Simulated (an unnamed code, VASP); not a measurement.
Ga5As2N3: VASP beside the unnamed code

File INCAR:

```
ALGO = Normal
EDIFF = 1E-6
ENCUT = 520
GGA = PE
ISIF = 2
ISMEAR = 0
LASPH = True
LCHARG = False
LREAL = False
LWAVE = False
NBANDS = 56
NELM = 60
PREC = Accurate
SIGMA = 0.1
```

File KPOINTS:

```
k-points
0
Gamma
  6 6 6
```

POSCAR

```
Ga5As2N3
1.0
   -1.8229405200      1.8229405200     12.8901360600
    1.8229405200     -1.8229405200     12.8901360600
    1.8229405200      1.8229405200    -12.8901360600
Ga As N
5 2 3
Direct
    0.6000000000      0.6000000000      0.0000000000
    0.2000000000      0.2000000000      0.0000000000
    0.8000000000      0.8000000000      0.0000000000
    0.4000000000      0.4000000000      0.0000000000
    0.0000000000      0.0000000000      0.0000000000
    0.9500000000      0.4500000000      0.5000000000
    0.5500000000      0.0500000000      0.5000000000
    0.1500000000      0.6500000000      0.5000000000
    0.7500000000      0.2500000000      0.5000000000
    0.3500000000      0.8500000000      0.5000000000
```

Input for the unnamed code:

```yaml
crystal:
  lattice:
    - [-1.82294052, 1.82294052, 12.89013606]
    - [1.82294052, -1.82294052, 12.89013606]
    - [1.82294052, 1.82294052, -12.89013606]
  atoms:
    - { symbol: Ga, position: [0.6, 0.6, 0.0] }
    - { symbol: Ga, position: [0.2, 0.2, 0.0] }
    - { symbol: Ga, position: [0.8, 0.8, 0.0] }
    - { symbol: Ga, position: [0.4, 0.4, 0.0] }
    - { symbol: Ga, position: [0.0, 0.0, 0.0] }
    - { symbol: As, position: [0.95, 0.45, 0.5] }
    - { symbol: As, position: [0.55, 0.05, 0.5] }
    - { symbol: "N", position: [0.15, 0.65, 0.5] }
    - { symbol: "N", position: [0.75, 0.25, 0.5] }
    - { symbol: "N", position: [0.35, 0.85, 0.5] }
basis:
  ecutwfc: 420
kpoints:
  mp_grid: { grid: [6, 6, 6] }
hamiltonian:
  xc: pbe
scf:
  occupations: { method: gaussian, width: 0.1 }
  lower_state_search: "off"
output:
  forces: true
  stress: true
  eigenvalues: true
```

Alike in both runs: task single point; functional PBE; k mesh 6 × 6 × 6; occupations gaussian, width 0.1 eV; no spin polarisation.

```csv
,VASP,unnamed code
version,VASP 6.6.1,unnamed code
potentials or method,"VASP PAW PBE potentials, release 64 (Ga_d, As, N)","scalar-relativistic, plane waves, PAW"
plane-wave cutoff (eV),520,420
valence electrons in the cell,90,110
```

|  | VASP | unnamed code | unnamed code less VASP |
| --- | --- | --- | --- |
| gap on the k mesh at the Fermi level (eV) | 0.35 | 0.34 | -0.004 |
| least direct gap on the mesh (eV) | 0.35 | 0.34 | -0.004 |
| pressure (GPa) | 0.3 | 0.0 | -0.30 |
| traceless stress, the component that is largest in VASP (GPa) | -0.99 | -0.98 | +0.006 |
| rms of the force components (eV/Å) | 1.267 | 1.261 | -0.0058 |

Atom by atom the forces differ by 0.006 eV/Å (rms over components). VASP's potentials hold 90 valence electrons a cell and the unnamed code's 110, so a difference there can come from the potentials and not from the codes.

Run times:

- unnamed code: 18 s of wall time on 4 threads of an Intel Xeon at 2.5 GHz (Skylake/Cascade Lake), started by `dft run input.yaml --threads 4 --pin off --max-ram 8192MiB --backend cpu --events-out ev --progress --plain --runs-dir out`.

Each time is that of a single run on a host shared with other jobs, which can slow it. A time includes anything else that the run computed. The unnamed code was a development build.
